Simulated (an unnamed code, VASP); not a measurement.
## Ge in VASP and in the unnamed code

Contents of INCAR:

```
SYSTEM = Ge
ALGO = Normal ; EDIFF = 1E-7
ENCUT = 520 ; GGA = CA
ISIF = 2 ; ISMEAR = -1
LASPH = .True. ; LCHARG = .True.
LELF = .True. ; LREAL = .False.
LVHAR = .True. ; LWAVE = .False.
NBANDS = 13 ; NELM = 60
PREC = Accurate ; SIGMA = 0.1
```

File KPOINTS:

```
k-points
0
Gamma
  13 13 13
  0 0 0
```

POSCAR

```
Ge
1.0
    2.7485346199      0.0000000000      0.0000000000
    0.0000000000      2.7485346199      0.0000000000
    0.0000000000      0.0000000000      2.7485346199
Ge
1
Direct
    0.0000000000      0.0000000000      0.0000000000
```

Input for the unnamed code:

```yaml
crystal:
  lattice:
    - [2.7485346199, 0.0, 0.0]
    - [0.0, 2.7485346199, 0.0]
    - [0.0, 0.0, 2.7485346199]
  atoms:
    - { symbol: Ge, position: [0.0, 0.0, 0.0] }
hamiltonian:
  xc: lda
  pseudopotentials:
    kind: paw
    paw:
      Ge: "pseudopotentials/Ge.paw"
basis:
  ecutwfc: 420
  fft_grid_basis: typed
kpoints:
  mp_grid: { grid: [13, 13, 13], shift: [0, 0, 0] }
magnetization:
  spin_polarized: false
scf:
  occupations: { method: fermi_dirac, width: 0.1 }
  lower_state_search: "off"
output:
  stress: true
```

Alike in both runs: task single point; functional LDA; k mesh 13 × 13 × 13; occupations fermi-dirac, width 0.1 eV; no spin polarisation.

```csv
,VASP,unnamed code
version,VASP 6.6.1,unnamed code
potentials or method,"VASP PAW LDA potentials, release 64 (Ge_d), cutoff 520 eV","plane waves (420 eV) with PAW, scalar-relativistic"
valence electrons in the cell,14,14
```

```tsv
	VASP	unnamed code	unnamed code less VASP
pressure (GPa)	-7.2	-7.2	+0.01
```

LDA's correlation is that of Perdew and Zunger in VASP and of Perdew and Wang (1992) in the unnamed code.

How long it took:

- unnamed code: 0.91 s of wall time on 2 threads of an Arm Neoverse V1, started by `dft run input.yaml --threads 2 --pin off --max-ram 5120MiB --backend cpu --events-out ev --progress --plain --runs-dir out`.

Each run was timed once on a host shared with other jobs, which can slow it. A time includes anything else that the run computed. The unnamed code was a development build. These times show the scale of the cost.
